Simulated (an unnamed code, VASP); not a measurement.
**One calculation of Ge2Sb2Te5, two programs**

File INCAR:

```
SYSTEM = Ge2Sb2Te5
PREC     = Accurate       ! precision mode
ENCUT    = 520            ! plane-wave cutoff, eV
EDIFF    = 1E-7           ! SCF threshold, eV
ISMEAR   = 0              ! smearing method
SIGMA    = 0.15           ! smearing width, eV
LREAL    = .False.        ! projectors in reciprocal space
LASPH    = .True.         ! aspherical terms in the spheres
NELM     = 80             ! most SCF steps
ALGO     = Normal         ! electronic algorithm
ISIF     = 2              ! what is computed and relaxed
LWAVE    = .False.        ! write WAVECAR
LCHARG   = .False.        ! write CHGCAR
GGA      = PS             ! functional
NBANDS   = 44             ! bands
```

Contents of KPOINTS:

```
regular mesh
0
Gamma
  11 11 3
  0 0 0
```

POSCAR

```
Ge2Sb2Te5
1.0
   -4.2017346381      0.0000000000      0.0000000000
   -2.1008673191     -3.6388089366      0.0000000000
    0.0000000000      0.0000000000     16.8060817248
Ge Sb Te
2 2 5
Direct
    1.0000000000      1.0000000000      0.8530683876
    0.0000000000      0.0000000000      0.1647822932
    0.3333333333      0.3333333333      0.6277024844
    0.6666666667      0.6666666667      0.3901481964
    0.0000000000      0.0000000000      0.5089253404
    0.3333333333      0.3333333333      0.2860753463
    0.6666666667      0.6666666667      0.7317753345
    0.3333333333      0.3333333333      0.9371169773
    0.6666666667      0.6666666667      0.0807337035
```

Input for the unnamed code:

```yaml
crystal:
  lattice:
    - [-4.2017346381, 0.0, 0.0]
    - [-2.1008673191, -3.6388089366, 0.0]
    - [0.0, 0.0, 16.8060817248]
  atoms:
    - { symbol: Ge, position: [1.0, 1.0, 0.8530683876] }
    - { symbol: Ge, position: [0.0, 0.0, 0.1647822932] }
    - { symbol: Sb, position: [0.3333333333, 0.3333333333, 0.6277024844] }
    - { symbol: Sb, position: [0.6666666667, 0.6666666667, 0.3901481964] }
    - { symbol: Te, position: [0.0, 0.0, 0.5089253404] }
    - { symbol: Te, position: [0.3333333333, 0.3333333333, 0.2860753463] }
    - { symbol: Te, position: [0.6666666667, 0.6666666667, 0.7317753345] }
    - { symbol: Te, position: [0.3333333333, 0.3333333333, 0.9371169773] }
    - { symbol: Te, position: [0.6666666667, 0.6666666667, 0.0807337035] }
basis:
  ecutwfc: 420
kpoints:
  mp_grid: { grid: [11, 11, 3] }
hamiltonian:
  xc: pbesol
scf:
  occupations: { method: gaussian, width: 0.15 }
output:
  forces: true
  stress: true
  eigenvalues: true
```

Alike in both runs: task single point; functional PBEsol; k mesh 11 × 11 × 3; occupations gaussian, width 0.15 eV; no spin polarisation.

|  | VASP | unnamed code |
| --- | --- | --- |
| version | VASP 6.6.1 | unnamed code |
| potentials or method | VASP PAW PBE potentials, release 64 (Ge_d, Sb, Te) | scalar-relativistic, plane waves, PAW |
| plane-wave cutoff (eV) | 520 | 420 |
| valence electrons in the cell | 68 | 138 |

The unnamed code gave:

| Item | Value |
| --- | --- |
| gap on the k mesh at the Fermi level (eV) | none |
| pressure (GPa) | 0.5 |
| traceless stress, the component that is largest in VASP (GPa) | 0.11 |
| rms of the force components (eV/Å) | 0.062 |

Question: Which values does VASP return?

Answer: gap on the k mesh at the Fermi level (eV): none; pressure (GPa): 0.6; traceless stress, the component that is largest in VASP (GPa): 0.11; rms of the force components (eV/Å): 0.061.

VASP's potentials were made for PBE, not for PBEsol. Atom by atom the forces differ by 0.012 eV/Å (rms over components). A gap of «none» marks a metal or a gap that the smearing closes. With one functional, cell and mesh, what is left measures potentials, basis and numerics. VASP's potentials hold 68 valence electrons a cell and the unnamed code's 138, so a difference there can come from the potentials and not from the codes.

Spin-orbit coupling is off throughout.

Time and hardware:

|  | unnamed code | VASP |
| --- | --- | --- |
| wall time | 23 s | not given |
| run on | 2 threads | 1 core |
| processor | Intel Xeon Platinum 8375C (Ice Lake) | AMD EPYC 9R45 (Zen 5) |
| launch command | `dft run input.yaml --threads 2 --pin off --max-ram 5120MiB --backend cpu --events-out ev --progress --plain --runs-dir out` | `mpirun -np 1 vasp_std > vasp.out` |

Each run was timed once on a shared host, so it is rough. A run may also have computed things that aren't shown. The unnamed code was a development build.
